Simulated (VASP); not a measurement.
# Te2Mo (P6_3/mmc) in VASP: further runs

Runs on Te2Mo. Level: LDA+U. Tasks: single point.

Everything below comes from runs of VASP 6.6.1. Logs are shortened: lines on timing, memory, paths and dates and some standing lists are left out, and cuts for length are marked.

## (1) The cell of the first run

The structure is hexagonal, space group P6_3/mmc (No. 194). The conventional cell has a = 3.518 Å, b = 3.518 Å, c = 13.974 Å, α = 90.00°, β = 90.00°, γ = 120.00°. Within 3.7 Å of Te (site symmetry 3m) lie 3 Mo at 2.72 Å and 7 Te at 3.52 to 3.61 Å. Within 3.6 Å of Mo (site symmetry -6m2) lie 6 Te at 2.72 Å and 6 Mo at 3.52 Å.

## (2) Single point, LDA+U, collinear spin, zero start

File INCAR:

```
  PREC = Accurate
  ENCUT = 500
  EDIFF = 1E-6
  ISMEAR = 0
  SIGMA = 0.05
  LREAL = False
  LASPH = True
  NELM = 200
  ALGO = Normal
  ISIF = 2
  LWAVE = False
  LCHARG = False
  ISPIN = 2
  MAGMOM = 0 0 0 0 0 0
  LORBIT = 11
  NUPDOWN = 0.0
  LMAXMIX = 4
  LDAU = True
  LDAUTYPE = 2
  LDAUL = -1 2
  LDAUU = 0 2.5
  LDAUJ = 0 0
  LDAUPRINT = 1
  NBANDS = 39
  GGA_COMPAT = False
```

File KPOINTS:

```
regular mesh
0
Gamma
  7 7 2
```

File POSCAR:

```
Te2Mo
1.0
    3.5181997400      0.0000000000      0.0000000000
   -1.7590998700      3.0468503500      0.0000000000
    0.0000000000      0.0000000000     13.9735999500
Te Mo
4 2
Direct
    0.3333333333      0.6666666667      0.6210000000
    0.6666666667      0.3333333333      0.1210000000
    0.3333333333      0.6666666667      0.8790000000
    0.6666666667      0.3333333333      0.3790000000
    0.3333333333      0.6666666667      0.2500000000
    0.6666666667      0.3333333333      0.7500000000
```

Potentials or basis: VASP PAW LDA potentials, release 64 (Te, Mo_sv).

Started as:

```bash
$ cat potpaw_LDA.64/Te/POTCAR potpaw_LDA.64/Mo_sv/POTCAR > POTCAR
$ mpirun -np 1 vasp_std > vasp.out
```

OUTCAR:

```text
PREC = Accurate
   ENCUT = 500
   EDIFF = 1E-6
   ISMEAR = 0
   LREAL = False
   LASPH = True
   NELM = 200
   ISIF = 2
   ISPIN = 2
   LORBIT = 11
   NUPDOWN = 0.0

 ion  position               nearest neighbor table
   1  0.333  0.667  0.621-   6 2.72   6 2.72   6 2.72   3 3.61
   2  0.667  0.333  0.121-   5 2.72   5 2.72   5 2.72   4 3.61
   3  0.333  0.667  0.879-   6 2.72   6 2.72   6 2.72   1 3.61
   4  0.667  0.333  0.379-   5 2.72   5 2.72   5 2.72   2 3.61
   5  0.333  0.667  0.250-   2 2.72   4 2.72   2 2.72   4 2.72   2 2.72   4 2.72
   6  0.667  0.333  0.750-   1 2.72   3 2.72   1 2.72   3 2.72   1 2.72   3 2.72

  LATTYP: Found a hexagonal cell.
 ALAT       =     3.5181997400
 C/A-ratio  =     3.9718040426

  Lattice vectors:

 A1 = (   3.5181997400,   0.0000000000,   0.0000000000)
 A2 = (  -1.7590998700,   3.0468503500,   0.0000000000)
 A3 = (   0.0000000000,   0.0000000000,  13.9735999500)

Analysis of symmetry for initial positions (statically):
=====================================================================
 Subroutine PRICEL returns:
 Original cell was already a primitive cell.

 Routine SETGRP: Setting up the symmetry group for a
 hexagonal supercell.

 Subroutine GETGRP returns: Found 24 space group operations
 (whereof 12 operations were pure point group operations)
 out of a pool of 24 trial point group operations.

The static configuration has the point symmetry D_3d.
 The point group associated with its full space group is D_6h.

Analysis of symmetry for dynamics (positions and initial velocities):
=====================================================================
 Subroutine PRICEL returns:
 Original cell was already a primitive cell.

 Routine SETGRP: Setting up the symmetry group for a
 hexagonal supercell.

 Subroutine GETGRP returns: Found 24 space group operations
 (whereof 12 operations were pure point group operations)
 out of a pool of 24 trial point group operations.

The dynamic configuration has the point symmetry D_3d.
 The point group associated with its full space group is D_6h.

Analysis of structural, dynamic, and magnetic symmetry:
=====================================================================
 Subroutine PRICEL returns:
 Original cell was already a primitive cell.

 Routine SETGRP: Setting up the symmetry group for a
 hexagonal supercell.

 Subroutine GETGRP returns: Found 24 space group operations
 (whereof 12 operations were pure point group operations)
 out of a pool of 24 trial point group operations.

The overall configuration has the point symmetry D_3d.
 The point group associated with its full space group is D_6h.

 Subroutine INISYM returns: Found 24 space group operations
 (whereof 12 operations are pure point group operations),
 and found     1 'primitive' translations

----------------------------------------------------------------------------------------

                                     Primitive cell

  volume of cell :     149.7890

[... 154 lines left out ...]
  o =  0.3951  v =  0.0000  0.0000  0.0000  0.0000  0.0000  0.0000  0.0000 -0.0000 -0.0000  1.0000      0.0000  0.0000  0.0000  0.0000  0.0000  0.0000  0.0000  0.0000  0.0000  0.0000
  o =  0.3951  v =  0.0000  0.0000  0.0000  0.0000  0.0000  1.0000  0.0000  0.0000  0.0000  0.0000      0.0000  0.0000  0.0000  0.0000  0.0000  0.0000  0.0000  0.0000  0.0000  0.0000
  o =  0.3951  v =  0.0000 -0.0000 -0.0000  0.0000  1.0000  0.0000  0.0000  0.0000  0.0000  0.0000      0.0000  0.0000  0.0000  0.0000  0.0000  0.0000  0.0000  0.0000  0.0000  0.0000
  o =  0.3951  v =  1.0000  0.0000  0.0000  0.0000  0.0000  0.0000  0.0000  0.0000  0.0000  0.0000      0.0000  0.0000  0.0000  0.0000  0.0000  0.0000  0.0000  0.0000  0.0000  0.0000
  o =  0.4076  v =  0.0000  1.0000 -0.0000 -0.0000  0.0000  0.0000  0.0000  0.0000  0.0000  0.0000      0.0000  0.0000  0.0000  0.0000  0.0000  0.0000  0.0000  0.0000  0.0000  0.0000
  o =  0.4076  v =  0.0000  0.0000 -0.0000  1.0000  0.0000  0.0000  0.0000  0.0000  0.0000  0.0000      0.0000  0.0000  0.0000  0.0000  0.0000  0.0000  0.0000  0.0000  0.0000  0.0000
  o =  0.4076  v =  0.0000  0.0000  0.0000  0.0000  0.0000  0.0000 -1.0000  0.0000  0.0000  0.0000      0.0000  0.0000  0.0000  0.0000  0.0000  0.0000  0.0000  0.0000  0.0000  0.0000
  o =  0.4076  v =  0.0000  0.0000  0.0000  0.0000  0.0000  0.0000  0.0000  0.0000  1.0000 -0.0000      0.0000  0.0000  0.0000  0.0000  0.0000  0.0000  0.0000  0.0000  0.0000  0.0000

atom =   6  type =  2  l = 2

 onsite density matrix

spin component  1

  0.3951  0.0000  0.0000 -0.0000  0.0000
  0.0000  0.4076 -0.0000  0.0000  0.0000
  0.0000 -0.0000  0.3936 -0.0000 -0.0000
 -0.0000  0.0000 -0.0000  0.4076  0.0000
  0.0000  0.0000 -0.0000  0.0000  0.3951

spin component  2

  0.3951  0.0000  0.0000  0.0000  0.0000
  0.0000  0.4076 -0.0000  0.0000  0.0000
  0.0000 -0.0000  0.3936  0.0000 -0.0000
  0.0000  0.0000  0.0000  0.4076  0.0000
  0.0000  0.0000 -0.0000  0.0000  0.3951

 occupancies and eigenvectors

  o =  0.3936  v =  0.0000  0.0000 -1.0000 -0.0000 -0.0000  0.0000  0.0000  0.0000  0.0000  0.0000      0.0000  0.0000  0.0000  0.0000  0.0000  0.0000  0.0000  0.0000  0.0000  0.0000
  o =  0.3936  v =  0.0000  0.0000  0.0000  0.0000  0.0000  0.0000  0.0000 -1.0000 -0.0000 -0.0000      0.0000  0.0000  0.0000  0.0000  0.0000  0.0000  0.0000  0.0000  0.0000  0.0000
  o =  0.3951  v =  0.0000  0.0000  0.0000  0.0000  0.0000  0.0000 -0.0000 -0.0000  0.0000  1.0000      0.0000  0.0000  0.0000  0.0000  0.0000  0.0000  0.0000  0.0000  0.0000  0.0000
  o =  0.3951  v =  0.0000  0.0000  0.0000  0.0000  0.0000  1.0000  0.0000  0.0000  0.0000  0.0000      0.0000  0.0000  0.0000  0.0000  0.0000  0.0000  0.0000  0.0000  0.0000  0.0000
  o =  0.3951  v =  0.0000 -0.0000 -0.0000 -0.0000  1.0000  0.0000  0.0000  0.0000  0.0000  0.0000      0.0000  0.0000  0.0000  0.0000  0.0000  0.0000  0.0000  0.0000  0.0000  0.0000
  o =  0.3951  v =  1.0000  0.0000  0.0000  0.0000  0.0000  0.0000  0.0000  0.0000  0.0000  0.0000      0.0000  0.0000  0.0000  0.0000  0.0000  0.0000  0.0000  0.0000  0.0000  0.0000
  o =  0.4076  v =  0.0000 -1.0000 -0.0000 -0.0000 -0.0000  0.0000  0.0000  0.0000  0.0000  0.0000      0.0000  0.0000  0.0000  0.0000  0.0000  0.0000  0.0000  0.0000  0.0000  0.0000
  o =  0.4076  v =  0.0000  0.0000 -0.0000 -1.0000  0.0000  0.0000  0.0000  0.0000  0.0000  0.0000      0.0000  0.0000  0.0000  0.0000  0.0000  0.0000  0.0000  0.0000  0.0000  0.0000
  o =  0.4076  v =  0.0000  0.0000  0.0000  0.0000  0.0000  0.0000  1.0000  0.0000 -0.0000  0.0000      0.0000  0.0000  0.0000  0.0000  0.0000  0.0000  0.0000  0.0000  0.0000  0.0000
  o =  0.4076  v =  0.0000  0.0000  0.0000  0.0000  0.0000  0.0000  0.0000 -0.0000  1.0000 -0.0000      0.0000  0.0000  0.0000  0.0000  0.0000  0.0000  0.0000  0.0000  0.0000  0.0000

 number of electron      51.9999997 magnetization       0.0000000

 Free energy of the ion-electron system (eV)
  ---------------------------------------------------
  ext. energy  EPLUGINS =         0.00000000
  ---------------------------------------------------
  free energy    TOTEN  =       -35.21091814 eV

  energy without entropy =      -35.21091814  energy(sigma->0) =      -35.21091814

 E-fermi :   8.3897     XC(G=0): -10.6551

 val. band max:        8.0860930583   @ k =   0.0000   0.0000   0.0000
 cond. band min:       8.8868096468   @ k =   0.2857   0.1429   0.0000
 fundamental gap:      0.8007165885
 Fermi energy:         8.3897377159

 spin component 1

 k-point     1 :       0.0000    0.0000    0.0000
  band No.  band energies     occupation
      1     -52.6631      1.00000
      2     -52.6630      1.00000
      3     -27.0073      1.00000
      4     -27.0073      1.00000
      5     -26.8789      1.00000
      6     -26.8789      1.00000
[... 645 lines left out ...]
     37      13.9364      0.00000
     38      13.9364      0.00000
 Fermi energy:         8.3897377159

 spin component 2

 k-point     1 :       0.0000    0.0000    0.0000
  band No.  band energies     occupation
      1     -52.6631      1.00000
      2     -52.6630      1.00000
      3     -27.0073      1.00000
      4     -27.0073      1.00000
      5     -26.8789      1.00000
      6     -26.8789      1.00000
[... 645 lines left out ...]
     37      13.9364      0.00000
     38      13.9364      0.00000
 [bands above 38 left out]

------------------------ aborting loop because EDIFF is reached ----------------------------------------

  FORCE on cell =-STRESS in cart. coord.  units (eV):
  Direction    XX          YY          ZZ          XY          YZ          ZX
  --------------------------------------------------------------------------------------
  -------------------------------------------------------------------------------------
  Total       -1.9741350     -1.9741350     -1.5231335      0.0000000      0.0000000      0.0000000
  in kB      -21.1157981    -21.1157981    -16.2917838      0.0000000      0.0000000      0.0000000
  external PRESSURE =     -19.5077933 kB  Pullay stress =       0.0000000 kB

 VOLUME and BASIS-vectors are now :
 -----------------------------------------------------------------------------
  energy-cutoff  :      500.00
  volume of cell :      149.79
      direct lattice vectors                 reciprocal lattice vectors
     3.518199740  0.000000000  0.000000000     0.284236278  0.164103892  0.000000000
    -1.759099870  3.046850350  0.000000000     0.000000000  0.328207783  0.000000000
     0.000000000  0.000000000 13.973599950     0.000000000  0.000000000  0.071563520

 POSITION                                       TOTAL-FORCE (eV/Angst)
 -----------------------------------------------------------------------------------
     -0.00000      2.03123      8.67761        -0.000000      0.000000      0.113872
      1.75910      1.01562      1.69081         0.000000      0.000000      0.113872
     -0.00000      2.03123     12.28279         0.000000     -0.000000     -0.113872
      1.75910      1.01562      5.29599         0.000000     -0.000000     -0.113872
     -0.00000      2.03123      3.49340         0.000000      0.000000     -0.000000
      1.75910      1.01562     10.48020        -0.000000     -0.000000     -0.000000
 -----------------------------------------------------------------------------------
    total drift:                               -0.000000      0.000000     -0.000000

  FREE ENERGIE OF THE ION-ELECTRON SYSTEM (eV)
  ---------------------------------------------------
  free  energy   TOTEN  =       -35.2109181425 eV

  energy  without entropy=      -35.2109181425  energy(sigma->0) =      -35.21091814

 total charge

# of ion       s       p       d       tot
------------------------------------------
    1        1.391   1.988   0.068   3.446
    2        1.391   1.988   0.068   3.446
    3        1.391   1.988   0.068   3.446
    4        1.391   1.988   0.068   3.446
    5        2.264   6.150   3.949  12.363
    6        2.264   6.150   3.949  12.363
--------------------------------------------------
tot         10.092  20.251   8.169  38.512

 magnetization (x)

# of ion       s       p       d       tot
------------------------------------------
    1        0.000   0.000  -0.000   0.000
    2        0.000   0.000  -0.000   0.000
    3        0.000   0.000  -0.000   0.000
    4        0.000   0.000  -0.000   0.000
    5       -0.000   0.000  -0.000  -0.000
    6       -0.000   0.000  -0.000  -0.000
--------------------------------------------------
tot          0.000   0.000  -0.000   0.000
```

Wall time 5.1 min (1 thread of Oxide Virtual Turin-like, shared host); peak memory 0.28 GiB.

What came out:

- Free energy: -35.2109 eV
- Pressure: -2.0 GPa
- Largest force: 0.114 eV/Å
- Net moment: 0.00 μB per cell
- Valence electrons inside the program's atomic spheres: Te 3.45; Mo 12.36

Forces in eV/Å, atoms in the order of the input:
```
Te   0.000  0.000  0.114
Te   0.000  0.000  0.114
Te   0.000  0.000 -0.114
Te   0.000  0.000 -0.114
Mo   0.000  0.000  0.000
Mo   0.000  0.000  0.000
```

Eigenvalues of the final occupation matrices:
```tsv
site	spin	trace	eigenvalues
site 5 d	1	2.00	0.39 0.40 0.40 0.41 0.41
site 5 d	2	2.00	0.39 0.40 0.40 0.41 0.41
site 6 d	1	2.00	0.39 0.40 0.40 0.41 0.41
site 6 d	2	2.00	0.39 0.40 0.40 0.41 0.41
```

Caveat: spin-orbit coupling is left out, which moves the levels of the heavy elements; the total moment is fixed, so each spin has its own Fermi level; the U is typed as a test and isn't derived for this compound.

(Continued in part 2 of 2.)
